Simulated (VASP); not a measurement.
# ZnO (P6_3mc) in VASP: single point with PBE

Aim: the single point of ZnO with PBE.

All numbers are computed with VASP 6.6.1; they aren't measurements. Logs are shortened: lines on timing, memory, paths and dates and some standing lists are left out, and cuts for length are marked.

**1. The cell of the first run**

It takes space group P6_3mc (No. 186, hexagonal). Conventional cell: a = 3.272 Å, b = 3.272 Å, c = 10.630 Å, α = 90.00°, β = 90.00°, γ = 120.00°. Zn (site symmetry 3m) has 4 O at 2.00 Å within 2.6 Å. Zn (site symmetry 3m) has 4 O at 2.00 to 2.01 Å within 2.6 Å. O (site symmetry 3m) has 4 Zn at 2.00 Å within 2.6 Å. Within 2.6 Å of O (site symmetry 3m) lie 4 Zn at 2.00 to 2.01 Å.

**2. Single point, PBE**

INCAR reads:

```
SYSTEM = ZnO
ALGO = Normal
EDIFF = 1E-6
ENCUT = 600
GGA = PE
GGA_COMPAT = .FALSE.
ISIF = 2
ISMEAR = 0
LASPH = .TRUE.
LCHARG = .TRUE.
LELF = .TRUE.
LREAL = .FALSE.
LVHAR = .TRUE.
LWAVE = .FALSE.
NBANDS = 46
NELM = 120
PREC = Accurate
SIGMA = 0.01
```

KPOINTS reads:

```
k-points
0
G
  12 12 4
  0 0 0
```

POSCAR reads:

```
ZnO
1.0
    3.2718122525      0.0000000000      0.0000000000
   -1.6359061262      2.8334725271      0.0000000000
    0.0000000000      0.0000000000     10.6299963391
Zn O
4 4
Direct
    0.6666666667      0.3333333333      0.8441010606
    0.3333333333      0.6666666667      0.3441010606
    0.0000000000      0.0000000000      0.5943078470
    0.0000000000      0.0000000000      0.0943078470
    0.6666666667      0.3333333333      0.6559158559
    0.3333333333      0.6666666667      0.1559158559
    0.0000000000      0.0000000000      0.4056752366
    0.0000000000      0.0000000000      0.9056752366
```

Potentials or basis: VASP PAW PBE potentials, release 64 (Zn, O).

On the command line:

```sh
> cat potpaw_PBE.64/Zn/POTCAR potpaw_PBE.64/O/POTCAR > POTCAR
> mpirun -np 1 vasp_std > vasp.out
```

OUTCAR:

```text
SYSTEM = ZnO
   EDIFF = 1E-6
   ENCUT = 600
   GGA = PE
   ISIF = 2
   ISMEAR = 0
   LASPH = .TRUE.
   LREAL = .FALSE.
   NELM = 120
   PREC = Accurate

 ion  position               nearest neighbor table
   1  0.667  0.333  0.844-   8 2.00   8 2.00   8 2.00   5 2.00
   2  0.333  0.667  0.344-   7 2.00   7 2.00   7 2.00   6 2.00
   3  0.000  0.000  0.594-   5 2.00   5 2.00   5 2.00   7 2.01
   4  0.000  0.000  0.094-   6 2.00   6 2.00   6 2.00   8 2.01
   5  0.667  0.333  0.656-   3 2.00   3 2.00   3 2.00   1 2.00
   6  0.333  0.667  0.156-   4 2.00   4 2.00   4 2.00   2 2.00
   7  0.000  0.000  0.406-   2 2.00   2 2.00   2 2.00   3 2.01
   8  0.000  0.000  0.906-   1 2.00   1 2.00   1 2.00   4 2.01

  LATTYP: Found a hexagonal cell.
 ALAT       =     3.2718122525
 C/A-ratio  =     3.2489628129

  Lattice vectors:

 A1 = (   3.2718122525,   0.0000000000,   0.0000000000)
 A2 = (  -1.6359061262,   2.8334725271,   0.0000000000)
 A3 = (   0.0000000000,   0.0000000000,  10.6299963391)

Analysis of symmetry for initial positions (statically):
=====================================================================
 Subroutine PRICEL returns:
 Original cell was already a primitive cell.

 Routine SETGRP: Setting up the symmetry group for a
 hexagonal supercell.

 Subroutine GETGRP returns: Found 12 space group operations
 (whereof  6 operations were pure point group operations)
 out of a pool of 24 trial point group operations.

The static configuration has the point symmetry C_3v.
 The point group associated with its full space group is C_6v.

Analysis of symmetry for dynamics (positions and initial velocities):
=====================================================================
 Subroutine PRICEL returns:
 Original cell was already a primitive cell.

 Routine SETGRP: Setting up the symmetry group for a
 hexagonal supercell.

 Subroutine GETGRP returns: Found 12 space group operations
 (whereof  6 operations were pure point group operations)
 out of a pool of 24 trial point group operations.

The dynamic configuration has the point symmetry C_3v.
 The point group associated with its full space group is C_6v.

 Subroutine INISYM returns: Found 12 space group operations
 (whereof  6 operations are pure point group operations),
 and found     1 'primitive' translations

----------------------------------------------------------------------------------------

                                     Primitive cell
[... 103 lines left out ...]
   EDIFF  = 0.1E-05   stopping-criterion for ELM
   LREAL  =      F    real-space projection
   EDIFFG = 0.1E-04   stopping-criterion for IOM
   NSW    =      0    number of steps for IOM
   IBRION =     -1    ionic relax: 0-MD 1-quasi-New 2-CG
   NFREE  =      0    steps in history (QN), initial steepest desc. (CG)
   ISIF   =      2    stress and relaxation
   ISYM   =      2    0-nonsym 1-usesym 2-fastsym
   POTIM  = 0.5000    time-step for ionic-motion
   TEBEG  =    0.0;   TEEND  =   0.0 temperature during run
   PSTRESS=    0.0 pullay stress
   NELECT =      72.0000    total number of electrons
   NUPDOWN=      -1.0000    fix difference up-down
   EMIN   =  10.00;   EMAX   =-10.00  energy-range for DOS
   EFERMI =   0.00;   METHOD = LEGACY
   ISMEAR =     0;   SIGMA  =   0.01  broadening in eV -4-tet -1-fermi 0-gaus
   EFERMI_NEDOS =   21; number of points for ismear=-14 and -15
   IALGO  =     38    algorithm
   IMIX   =      4    mixing-type and parameters
     AMIX     =   0.40;   BMIX     =  1.00
     AMIX_MAG =   1.60;   BMIX_MAG =  1.00
  volume/ion in A,a.u.               =      12.32        83.13
  Fermi-wavevector in a.u.,A,eV,Ry     =   1.474480  2.786363 29.580300  2.174091
  Thomas-Fermi vector in A             =   2.589246
   LORBIT       =      0    0 simple, 1 ext, 2 COOP (PROOUT), +10 PAW based schemes
   GGA     = PE    functional components
   LHFCALC =     F    Hartree Fock is set to
   AEXX    =    0.0000 exact exchange contribution
   IVDW    =     0    specifies the selected vdW correction
   LEPSILON=     F    determine dielectric tensor
   LRPA    =     F    only Hartree local field effects (RPA)
 non-spin polarized calculation
 Gauss-broadening in eV      SIGMA  =   0.01
  energy-cutoff  :      600.00
  volume of cell :       98.55
 maximum number of plane-waves:      3348
 NGX is ok and might be reduce to    28

 number of electron      72.0000014 magnetization

 Free energy of the ion-electron system (eV)
  ---------------------------------------------------
  ext. energy  EPLUGINS =         0.00000000
  ---------------------------------------------------
  free energy    TOTEN  =       -35.70092269 eV

  energy without entropy =      -35.70092269  energy(sigma->0) =      -35.70092269

 E-fermi :   0.9768     XC(G=0): -10.7333

 val. band max:        0.8965921391   @ k =   0.0000   0.0000   0.0000
 cond. band min:       1.5704593865   @ k =   0.0000   0.0000   0.0000
 fundamental gap:      0.6738672474
 Fermi energy:         0.9767572513

 k-point     1 :       0.0000    0.0000    0.0000
  band No.  band energies     occupation
      1     -16.9205      2.00000
      2     -16.6144      2.00000
      3     -16.5895      2.00000
      4     -16.2643      2.00000
      5      -4.8472      2.00000
      6      -4.8108      2.00000
[... 1165 lines left out ...]
     45      11.2597      0.00000
     46      12.0132      0.00000

 [... further k-points ...]
[... 5 lines left out ...]
  --------------------------------------------------------------------------------------
  -------------------------------------------------------------------------------------
  Total        0.4278606      0.4278606      0.4196254      0.0000000     -0.0000000      0.0000000
  in kB        6.9562050      6.9562050      6.8223170      0.0000000     -0.0000000      0.0000000
  external PRESSURE =       6.9115757 kB  Pullay stress =       0.0000000 kB

 VOLUME and BASIS-vectors are now :
 -----------------------------------------------------------------------------
  energy-cutoff  :      600.00
  volume of cell :       98.55
      direct lattice vectors                 reciprocal lattice vectors
     3.271812253  0.000000000  0.000000000     0.305641010  0.176461919  0.000000000
    -1.635906126  2.833472527  0.000000000     0.000000000  0.352923838  0.000000000
     0.000000000  0.000000000 10.629996339     0.000000000  0.000000000  0.094073410

 POSITION                                       TOTAL-FORCE (eV/Angst)
 -----------------------------------------------------------------------------------
      1.63591      0.94449      8.97279        -0.000000      0.000000      0.001386
     -0.00000      1.88898      3.65779         0.000000      0.000000      0.001386
      0.00000      0.00000      6.31749        -0.000000      0.000000     -0.001450
      0.00000      0.00000      1.00249        -0.000000      0.000000     -0.001450
      1.63591      0.94449      6.97238        -0.000000     -0.000000     -0.001336
     -0.00000      1.88898      1.65738         0.000000      0.000000     -0.001336
      0.00000      0.00000      4.31233        -0.000000     -0.000000      0.001400
      0.00000      0.00000      9.62732        -0.000000      0.000000      0.001400
 -----------------------------------------------------------------------------------
    total drift:                                0.000000      0.000000      0.000099

  FREE ENERGIE OF THE ION-ELECTRON SYSTEM (eV)
  ---------------------------------------------------
  free  energy   TOTEN  =       -35.7009226872 eV

  energy  without entropy=      -35.7009226872  energy(sigma->0) =      -35.70092269
```

stdout:

```text
POSCAR found type information on POSCAR ZnO
 POSCAR found :  2 types and       8 ions
 scaLAPACK will be used
 LDA part: xc-table for (Slater+PW92), standard interpolation
 POSCAR, INCAR and KPOINTS ok, starting setup
 FFT: planning ... GRIDC
 FFT: planning ... GRID_SOFT
 FFT: planning ... GRID
 WAVECAR not read
 entering main loop
```

Run time: 8.9 min. Hardware: 1 thread of Oxide Virtual Turin-like, shared host; peak memory 0.37 GiB.

Results:

```yaml
Free_energy: -35.7009 eV
Pressure: 0.7 GPa
Band_gap_on_the_k_mesh: 0.67 eV
```

Levels at points of the mesh, in eV from the valence-band top:
| k point | band 32 | band 33 | band 34 | band 35 | band 36 | band 37 | band 38 | band 39 | band 40 | band 41 |
| --- | --- | --- | --- | --- | --- | --- | --- | --- | --- | --- |
| (0.00, 0.00, 0.00) | -0.36 | -0.36 | -0.04 | 0.00 | 0.00 | 0.67 | 3.21 | 3.36 | 5.22 | 7.94 |
| (0.50, 0.00, 0.00) | -1.43 | -1.41 | -1.34 | -0.91 | -0.78 | 5.31 | 5.33 | 6.15 | 6.39 | 7.72 |
| (0.00, 0.00, 0.50) | -0.64 | -0.11 | -0.11 | -0.11 | -0.11 | 1.79 | 1.79 | 4.61 | 4.61 | 8.53 |
| (0.50, 0.00, 0.50) | -1.91 | -1.17 | -1.17 | -0.96 | -0.96 | 5.59 | 5.59 | 5.96 | 5.96 | 7.89 |

Caveat: semilocal functionals underestimate gaps, and a narrow one can read as zero.
